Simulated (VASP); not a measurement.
Here is a VASP 6.6.1 calculation.

Contents of INCAR:

```
ALGO     = Normal         # electronic algorithm
EDIFF    = 1E-6           # SCF threshold, eV
ENCUT    = 400            # plane-wave cutoff, eV
GGA      = PS             # functional
GGA_COMPAT= F            
ISIF     = 2              # what is computed and relaxed
ISMEAR   = -1             # smearing method
ISPIN    = 2              # spin polarisation
ISYM     = -1           
LASPH    = T              # aspherical terms in the spheres
LCHARG   = T              # write CHGCAR
LELF     = T              # ELF
LORBIT   = 11             # projections on sites
LREAL    = Auto         
LVHAR    = T            
LWAVE    = F              # write WAVECAR
MAGMOM   = 0 0 0 0 0 0 0 0 0 0 0 0 0 0 0.2 0 0 0 0 0 0 0 0 0 0.2 0 0 0 0 0 0 0 0 0 0 0 0 0 0 0 0 0.2 0 0 0 0 0 0 0 0 0 0 0 0 0 0 0 0 0 0.2 0 0 0 0.2 # initial moments
NBANDS   = 171            # bands
NELECT   = 255.0        
NELM     = 200            # most SCF steps
PREC     = Accurate       # precision mode
SIGMA    = 0.05           # smearing width, eV
```

Contents of KPOINTS:

```
explicit points
1
Reciprocal
  0.25000000   0.25000000   0.25000000 1
```

POSCAR

```
Si63S
1.0
   10.8655790000      0.0000000000      0.0000000000
    0.0000000000     10.8655790000      0.0000000000
    0.0000000000      0.0000000000     10.8655790000
Si S
63 1
Direct
    0.9998760000      0.9992390000      0.9998980000
    0.0002640000      0.9997720000      0.4994700000
    0.0003730000      0.4988290000      0.0007460000
    0.0004170000      0.4995510000      0.5003950000
    0.4993370000      0.9999210000      0.0007380000
    0.5002420000      0.9997700000      0.5003900000
    0.5002210000      0.4995620000      0.0003390000
    0.1245280000      0.1242810000      0.1238780000
    0.1257700000      0.1253220000      0.6254850000
    0.1257930000      0.6257960000      0.1251170000
    0.1238640000      0.6251150000      0.6247990000
    0.6262340000      0.1253950000      0.1251800000
    0.6255090000      0.1235440000      0.6248220000
    0.6250860000      0.6247820000      0.1237380000
    0.6292770000      0.6286900000      0.6287040000
    0.2491220000      0.2487770000      0.9993230000
    0.2494470000      0.2490270000      0.4961730000
    0.2498100000      0.7498300000      0.0000770000
    0.2500300000      0.7497550000      0.5029160000
    0.7502720000      0.2494030000      0.0001120000
    0.7501520000      0.2497000000      0.5028960000
    0.7504060000      0.7499730000      0.0011360000
    0.7509170000      0.7504310000      0.4976690000
    0.3746440000      0.3740880000      0.1221080000
    0.3718740000      0.3714680000      0.6267270000
    0.3744700000      0.8736070000      0.1252600000
    0.3752640000      0.8762070000      0.6245130000
    0.8738280000      0.3742110000      0.1253540000
    0.8767740000      0.3747040000      0.6245400000
    0.8756460000      0.8750940000      0.1246920000
    0.8754940000      0.8751350000      0.6261270000
    0.2488390000      0.9987190000      0.2492660000
    0.2497880000      0.9995350000      0.7503530000
    0.2494310000      0.4955060000      0.2494220000
    0.2504090000      0.5027020000      0.7499540000
    0.7503840000      0.9995050000      0.2499270000
    0.7505500000      0.0000410000      0.7509600000
    0.7498010000      0.5025200000      0.2507870000
    0.7510010000      0.4967530000      0.7509730000
    0.3744770000      0.1222490000      0.3737120000
    0.3745390000      0.1252400000      0.8733820000
    0.3713750000      0.6267940000      0.3716270000
    0.3753950000      0.6247860000      0.8761240000
    0.8741270000      0.1250610000      0.3742160000
    0.8756490000      0.1248200000      0.8751370000
    0.8767310000      0.6247200000      0.3747340000
    0.8752340000      0.6260730000      0.8749380000
    0.9988990000      0.2483900000      0.2492980000
    0.0000840000      0.2492190000      0.7504550000
    0.0000210000      0.7497890000      0.2500040000
    0.0002960000      0.7500020000      0.7509400000
    0.4960860000      0.2489930000      0.2496280000
    0.5029390000      0.2498690000      0.7500010000
    0.5026910000      0.7494410000      0.2506620000
    0.4973130000      0.7503560000      0.7510040000
    0.1226930000      0.3739500000      0.3735150000
    0.1257170000      0.3742330000      0.8732730000
    0.1255330000      0.8737710000      0.3740870000
    0.1252790000      0.8751030000      0.8748910000
    0.6270650000      0.3713600000      0.3719260000
    0.6252910000      0.3748500000      0.8759350000
    0.6252050000      0.8761590000      0.3745220000
    0.6265640000      0.8748810000      0.8748470000
    0.5016420000      0.5011260000      0.5016710000
```

Potentials or basis: VASP PAW PBE potentials, release 64 (Si, S).

The run is started by

```bash
$ cat potpaw_PBE.64/Si/POTCAR potpaw_PBE.64/S/POTCAR > POTCAR
$ mpirun -np 1 vasp_std > vasp.out
```

(1) Estimate the largest force.

(2) Estimate the net moment.

Results:

(1) 0.077 eV/Å.

(2) 0.00 μB per cell.

Caveat: the cell carries a net charge on a neutralising background, which shifts energy and pressure; the PAW data sets were made with another functional, which shifts forces and pressure a little.

Time and hardware: the PBEsol single point behind this (64 atoms in its input) took 7.8 min of wall time on one MPI rank of Intel Xeon Platinum 8488C (Sapphire Rapids). The host was shared with other jobs, which can slow a run.
